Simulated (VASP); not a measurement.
A run of VASP 6.6.1 is set up as follows.

INCAR

```
  ALGO = Normal
  EDIFF = 1E-6
  ENCUT = 500
  GGA_COMPAT = F
  ISIF = 2
  ISMEAR = 0
  ISPIN = 2
  LASPH = T
  LCHARG = T
  LDAU = T
  LDAUJ = 0.5 0
  LDAUL = 2 -1
  LDAUPRINT = 1
  LDAUTYPE = 1
  LDAUU = 7 0
  LELF = T
  LMAXMIX = 4
  LORBIT = 11
  LREAL = F
  LVHAR = T
  LWAVE = F
  MAGMOM = 1.53 -0.1 -0.1
  NBANDS = 24
  NELM = 200
  PREC = Accurate
  SIGMA = 0.05
```

KPOINTS

```
k-points
0
Gamma
  6 6 6
```

File POSCAR:

```
WS2
1.0
    0.0000000000      3.0079352200      3.0079352200
    3.0079352200      0.0000000000      3.0079352200
    3.0079352200      3.0079352200      0.0000000000
W S
1 2
Direct
    0.0000000000      0.0000000000      0.0000000000
    0.2500000000      0.2500000000      0.2500000000
    0.7500000000      0.7500000000      0.7500000000
```

Potentials or basis: VASP PAW LDA potentials, release 64 (W_sv, S).

Launch:

```console
$ cat potpaw_LDA.64/W_sv/POTCAR potpaw_LDA.64/S/POTCAR > POTCAR
$ mpirun -np 1 vasp_std > vasp.out
```

Task: Predict the net moment.

Result: 1.96 μB per cell.

Task: Estimate the pressure.

Result: -3.4 GPa.

Eigenvalues of the final occupation matrices:
| site | spin | trace | eigenvalues |
| --- | --- | --- | --- |
| site 1 d | 1 | 2.39 | 0.28 0.28 0.28 0.77 0.77 |
| site 1 d | 2 | 0.72 | 0.04 0.04 0.21 0.21 0.21 |

Caveat: the cell stands under tension; spin-orbit coupling is left out, which moves the levels of the heavy elements.

Cost: the LDA+U single point behind this (3 atoms in its input) took 34 s (wall time) on one MPI rank of Intel Xeon 8481C. The host was shared with other jobs.
